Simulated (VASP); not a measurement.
# Al2O3 (R-3c) in VASP: further runs, part 2 of 2

VASP 6.6.1. The steps go on from the part before.

## 3. Relaxation of cell and atoms, LDA

This run uses another cell than the first one, of 8.49 Å³/atom.

INCAR

```
  ALGO = Normal
  EDIFF = 1E-7
  EDIFFG = -0.002
  ENCUT = 600
  GGA_COMPAT = F
  IBRION = 2
  ISIF = 3
  ISMEAR = 0
  LASPH = T
  LCHARG = F
  LREAL = F
  LWAVE = F
  NELM = 120
  NELMIN = 4
  NSW = 100
  PREC = Accurate
  SIGMA = 0.02
```

KPOINTS

```
k-points
0
Gamma
  6 6 6
```

POSCAR

```
Al2O3
1.0
    2.3790760000      1.3735601700      4.3299000000
   -2.3790760000      1.3735601700      4.3299000000
    0.0000000000     -2.7471203400      4.3299000000
Al O
4 6
Direct
    0.3522900000      0.3522900000      0.3522900000
    0.1477100000      0.1477100000      0.1477100000
    0.6477100000      0.6477100000      0.6477100000
    0.8522900000      0.8522900000      0.8522900000
    0.5562100000      0.9437900000      0.2500000000
    0.2500000000      0.5562100000      0.9437900000
    0.9437900000      0.2500000000      0.5562100000
    0.4437900000      0.0562100000      0.7500000000
    0.7500000000      0.4437900000      0.0562100000
    0.0562100000      0.7500000000      0.4437900000
```

Potentials or basis: VASP PAW LDA potentials, release 64 (Al, O).

On the command line:

```
$ cat potpaw_LDA.64/Al/POTCAR potpaw_LDA.64/O/POTCAR > POTCAR
$ mpirun -np 1 vasp_std > vasp.out
```

OUTCAR:

```text
EDIFF = 1E-7
   EDIFFG = -0.002
   ENCUT = 600
   IBRION = 2
   ISIF = 3
   ISMEAR = 0
   LASPH = T
   LREAL = F
   NELM = 120
   NELMIN = 4
   NSW = 100
   PREC = Accurate

 ion  position               nearest neighbor table
   1  0.352  0.352  0.352-  10 1.85   8 1.85   9 1.85   5 1.97   6 1.97   7 1.97   2 2.66   3 2.79
                             3 2.79   3 2.79   2 3.22   2 3.22   2 3.22
   2  0.148  0.148  0.148-   9 1.85   8 1.85  10 1.85   5 1.97   7 1.97   6 1.97   1 2.66   4 2.79
                             4 2.79   4 2.79   1 3.22   1 3.22   1 3.22
   3  0.648  0.648  0.648-   7 1.85   5 1.85   6 1.85   8 1.97   9 1.97  10 1.97   4 2.66   1 2.79
                             1 2.79   1 2.79   4 3.22   4 3.22   4 3.22
   4  0.852  0.852  0.852-   6 1.85   5 1.85   7 1.85   8 1.97  10 1.97   9 1.97   3 2.66   2 2.79
                             2 2.79   2 2.79   3 3.22   3 3.22   3 3.22
   5  0.556  0.944  0.250-   3 1.85   4 1.85   1 1.97   2 1.97
   6  0.250  0.556  0.944-   4 1.85   3 1.85   1 1.97   2 1.97
   7  0.944  0.250  0.556-   3 1.85   4 1.85   2 1.97   1 1.97
   8  0.444  0.056  0.750-   1 1.85   2 1.85   3 1.97   4 1.97
   9  0.750  0.444  0.056-   2 1.85   1 1.85   3 1.97   4 1.97
  10  0.056  0.750  0.444-   1 1.85   2 1.85   4 1.97   3 1.97

  LATTYP: Found a trigonal (rhomboedric) cell.
 ALAT       =     5.1278362069
 COS(alpha) =     0.5694948623

  Lattice vectors:

 A1 = (   2.3790760000,   1.3735601700,   4.3299000000)
 A2 = (  -2.3790760000,   1.3735601700,   4.3299000000)
 A3 = (   0.0000000000,  -2.7471203400,   4.3299000000)

Analysis of symmetry for initial positions (statically):
=====================================================================
 Subroutine PRICEL returns:
 Original cell was already a primitive cell.

 Routine SETGRP: Setting up the symmetry group for a
 trigonal (rhombohedral) supercell.

 Subroutine GETGRP returns: Found 12 space group operations
 (whereof  6 operations were pure point group operations)
 out of a pool of 12 trial point group operations.

The static configuration has the point symmetry S_6 .
 The point group associated with its full space group is D_3d.

Analysis of symmetry for dynamics (positions and initial velocities):
=====================================================================
 Subroutine PRICEL returns:
 Original cell was already a primitive cell.

 Routine SETGRP: Setting up the symmetry group for a
 trigonal (rhombohedral) supercell.

 Subroutine GETGRP returns: Found 12 space group operations
 (whereof  6 operations were pure point group operations)
 out of a pool of 12 trial point group operations.

The dynamic configuration has the point symmetry S_6 .
 The point group associated with its full space group is D_3d.

 Subroutine INISYM returns: Found 12 space group operations
 (whereof  6 operations are pure point group operations),
 and found     1 'primitive' translations

----------------------------------------------------------------------------------------

                                     Primitive cell

  volume of cell :      84.8956

  direct lattice vectors                    reciprocal lattice vectors
     2.379076000  1.373560170  4.329900000     0.210165627  0.121339181  0.076984072
    -2.379076000  1.373560170  4.329900000    -0.210165627  0.121339181  0.076984072
     0.000000000 -2.747120340  4.329900000     0.000000000 -0.242678363  0.076984072

[... 83 lines left out ...]
   total plane-waves  NPLWV =  74088
   dimension x,y,z NGX =    42 NGY =   42 NGZ =   42
   dimension x,y,z NGXF=    84 NGYF=   84 NGZF=   84
   ions per type =               4   6
   NGX,Y,Z   is equivalent  to a cutoff of  13.62, 13.62, 13.62 a.u.
   NGXF,Y,Z  is equivalent  to a cutoff of  27.23, 27.23, 27.23 a.u.
 SYSTEM =  unknown system
   PREC   = accura    normal or accurate (medium, high low for compatibility)
   ISTART =      0    job   : 0-new  1-cont  2-samecut
   ICHARG =      2    charge: 1-file 2-atom 10-const
   ISPIN  =      1    spin polarized calculation?
   LNONCOLLINEAR =      F non collinear calculations
   LSORBIT =      F    spin-orbit coupling
   LASPH  =      T    aspherical Exc in radial PAW
   ENCUT  =  600.0 eV  44.10 Ry    6.64 a.u.  10.24 10.24 10.24*2*pi/ulx,y,z
   NELM   =    120;   NELMIN=  4; NELMDL= -5     # of ELM steps
   EDIFF  = 0.1E-06   stopping-criterion for ELM
   LREAL  =      F    real-space projection
   EDIFFG = -.2E-02   stopping-criterion for IOM
   NSW    =    100    number of steps for IOM
   IBRION =      2    ionic relax: 0-MD 1-quasi-New 2-CG
   NFREE  =      1    steps in history (QN), initial steepest desc. (CG)
   ISIF   =      3    stress and relaxation
   ISYM   =      2    0-nonsym 1-usesym 2-fastsym
   POTIM  = 0.5000    time-step for ionic-motion
   TEBEG  =    0.0;   TEEND  =   0.0 temperature during run
   PSTRESS=    0.0 pullay stress
   NELECT =      48.0000    total number of electrons
   NUPDOWN=      -1.0000    fix difference up-down
   EMIN   =  10.00;   EMAX   =-10.00  energy-range for DOS
   EFERMI =   0.00;   METHOD = LEGACY
   ISMEAR =     0;   SIGMA  =   0.02  broadening in eV -4-tet -1-fermi 0-gaus
   EFERMI_NEDOS =   21; number of points for ismear=-14 and -15
   IALGO  =     38    algorithm
   IMIX   =      4    mixing-type and parameters
     AMIX     =   0.40;   BMIX     =  1.00
     AMIX_MAG =   1.60;   BMIX_MAG =  1.00
  volume/ion in A,a.u.               =       8.49        57.29
  Fermi-wavevector in a.u.,A,eV,Ry     =   1.353714  2.558148 24.933236  1.832541
  Thomas-Fermi vector in A             =   2.480946
   LORBIT       =      0    0 simple, 1 ext, 2 COOP (PROOUT), +10 PAW based schemes
   GGA     = CA    functional components
   LHFCALC =     F    Hartree Fock is set to
   AEXX    =    0.0000 exact exchange contribution
   IVDW    =     0    specifies the selected vdW correction
   LEPSILON=     F    determine dielectric tensor
   LRPA    =     F    only Hartree local field effects (RPA)
 conjugate gradient relaxation of ions
 non-spin polarized calculation
 Gauss-broadening in eV      SIGMA  =   0.02
  energy-cutoff  :      600.00
  volume of cell :       84.90
 maximum number of plane-waves:      2873
 NGX is ok and might be reduce to    42

--------------------------------------- Ionic step        1  -------------------------------------------

 number of electron      48.0000002 magnetization

 Free energy of the ion-electron system (eV)
  ---------------------------------------------------
  ext. energy  EPLUGINS =         0.00000000
  ---------------------------------------------------
  free energy    TOTEN  =       -83.10965550 eV

  energy without entropy =      -83.10965550  energy(sigma->0) =      -83.10965550

------------------------ aborting loop because EDIFF is reached ----------------------------------------

  FORCE on cell =-STRESS in cart. coord.  units (eV):
  Direction    XX          YY          ZZ          XY          YZ          ZX
  --------------------------------------------------------------------------------------
  -------------------------------------------------------------------------------------
  Total       -2.2701647     -2.2701647     -2.6282996      0.0000000      0.0000000      0.0000000
  in kB      -42.8432916    -42.8432916    -49.6021312      0.0000000      0.0000000      0.0000000
  external PRESSURE =     -45.0962381 kB  Pullay stress =       0.0000000 kB
[... 295 lines left out ...]
--------------------------------------- Ionic step        8  -------------------------------------------

 number of electron      48.0000004 magnetization

 Free energy of the ion-electron system (eV)
  ---------------------------------------------------
  ext. energy  EPLUGINS =         0.00000000
  ---------------------------------------------------
  free energy    TOTEN  =       -83.13279911 eV

  energy without entropy =      -83.13279911  energy(sigma->0) =      -83.13279911

 E-fermi :   6.2238     XC(G=0): -12.2598

 val. band max:        6.0444061142   @ k =   0.0000   0.0000   0.0000
 cond. band min:      12.4621903111   @ k =   0.0000   0.0000   0.0000
 fundamental gap:      6.4177841970
 Fermi energy:         6.2238412161

 k-point     1 :       0.0000    0.0000    0.0000
  band No.  band energies     occupation
      1     -13.1301      2.00000
      2     -10.6173      2.00000
      3     -10.3145      2.00000
      4     -10.3145      2.00000
      5      -9.9717      2.00000
      6      -9.9717      2.00000
[... 781 lines left out ...]
     29      16.6074      0.00000
     30      17.1636      0.00000

 [... further k-points ...]

------------------------ aborting loop because EDIFF is reached ----------------------------------------

  FORCE on cell =-STRESS in cart. coord.  units (eV):
  Direction    XX          YY          ZZ          XY          YZ          ZX
  --------------------------------------------------------------------------------------
  -------------------------------------------------------------------------------------
  Total       -0.0101583     -0.0101583      0.0011163      0.0000000     -0.0000000      0.0000000
  in kB       -0.1952028     -0.1952028      0.0214513      0.0000000     -0.0000000      0.0000000
  external PRESSURE =      -0.1229847 kB  Pullay stress =       0.0000000 kB
[... 25 lines left out ...]
  FREE ENERGIE OF THE ION-ELECTRON SYSTEM (eV)
  ---------------------------------------------------
  free  energy   TOTEN  =       -83.1327991126 eV

  energy  without entropy=      -83.1327991126  energy(sigma->0) =      -83.13279911

 reached required accuracy - stopping structural energy minimisation
```

Run time: 18 min. Hardware: 1 thread of Intel Xeon 8259CL, shared host; peak memory 0.25 GiB.

What came out:

```
Free energy                           : -83.1328 eV
Relaxed volume                        : 8.34 Å³/atom
Relaxed cell                          : a = 5.093 Å, b = 5.093 Å, c = 5.093 Å, α = 55.37°, β = 55.37°, γ = 55.37°
Space group after relaxing (to 0.1 Å) : R-3c (No. 167)
Energy gained by relaxing             : 2.3 meV/atom
Ionic steps                           : 8
Pressure after relaxing               : 0.0 GPa
Band gap on the k mesh                : 6.42 eV
```

The path:
```
step  energy change (eV)  largest force (eV/Å)  pressure (GPa)  volume (Å³)
   1              0.0000                0.0810           -4.51        84.90
   2             -0.0036                0.0606            4.51        81.99
   3             -0.0229                0.0411            0.05        83.36
   4             -0.0229                0.0403            0.14        83.33
   5             -0.0231                0.0064            0.08        83.35
   6             -0.0231                0.0031            0.09        83.35
   7             -0.0231                0.0014           -0.06        83.40
   8             -0.0231                0.0013           -0.01        83.38
```

Final structure:
```
Al O
1.0
     2.36638    1.36623    4.29822
    -2.36638    1.36623    4.29822
     0.00000   -2.73246    4.29822
Al O
4 6
Cartesian
  0.0000 0.0000 4.5390
  0.0000 0.0000 1.9083
  0.0000 0.0000 8.3556
  0.0000 0.0000 10.9864
  -0.9194 1.3662 7.5219
  -0.7235 -1.4794 7.5219
  1.6429 0.1131 7.5219
  0.9194 -1.3662 5.3728
  0.7235 1.4794 5.3728
  -1.6429 -0.1131 5.3728
```

Levels at points of the mesh, in eV from the valence-band top:
```
           k point  band 22  band 23  band 24  band 25  band 26  band 27
(0.00, 0.00, 0.00)    -0.04    -0.04     0.00     6.42     9.07    10.77
(0.50, 0.00, 0.00)    -0.94    -0.29    -0.29     9.45     9.45     9.74
(0.50, 0.50, 0.00)    -0.94    -0.77    -0.26     9.44     9.84     9.95
(0.50, 0.50, 0.50)    -0.39    -0.39    -0.39     8.75     8.75    11.00
```

A k mesh can miss the band edges. As with any semilocal functional, this LDA gap is likely too small.

## 4. How close it comes

Step 2. A measured gap of Al2O3 is 8.7 eV (optical; quoted in “Multi-petahertz electron interference in Cr:Al2O3 solid-state material”, 2018, pmc:5906618); the calculated 6.45 eV misses it by -2.25 eV. The value is that of LDA on a finite k mesh, which can miss the band edges, without temperature or zero-point motion. Semilocal functionals fall short of measured gaps as a rule.
